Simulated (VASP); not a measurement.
A run of VASP 6.6.1:

Contents of INCAR:

```
AGGAC = 1.0
AGGAX = 1.0
ALDAC = 0.0
ALDAX = 1.0
ALGO = Normal
EDIFF = 1E-6
ENCUT = 600
GGA = B5
GGA_COMPAT = F
ISIF = 2
ISMEAR = 0
ISPIN = 2
LASPH = T
LCHARG = F
LORBIT = 11
LREAL = F
LWAVE = F
MAGMOM = 0.04 0.09
NBANDS = 22
NELM = 200
PREC = Accurate
SIGMA = 0.1
```

File KPOINTS:

```
k-points
0
Gamma
  3 3 3
```

Contents of POSCAR:

```
BiO
1.0
    1.9998985427      1.1546419620      3.1223286876
   -1.9998985427      1.1546419620      3.1223286876
    0.0000000000     -2.3092839240      3.1223286876
Bi O
1 1
Direct
    0.0072720000      0.0072720000      0.0072720000
    0.2677280000      0.2677280000      0.2677280000
```

Potentials or basis: VASP PAW PBE potentials, release 64 (Bi_d, O).

The run is started by

```console
$ cat potpaw_PBE.64/Bi_d/POTCAR potpaw_PBE.64/O/POTCAR > POTCAR
$ mpirun -np 1 vasp_std > vasp.out
```

Hardware: 1 thread of Intel(R) Xeon(R) Platinum 8259CL CPU @ 2.50GHz (Skylake/Cascade Lake) (shared host).

Question: How long does it take, and how much memory?

Answer: Run time: 26 s on 1 thread of Intel(R) Xeon(R) Platinum 8259CL CPU @ 2.50GHz (Skylake/Cascade Lake) (shared host), peak memory 0.2 GiB. Counts: scf iterations 16, k points 6.
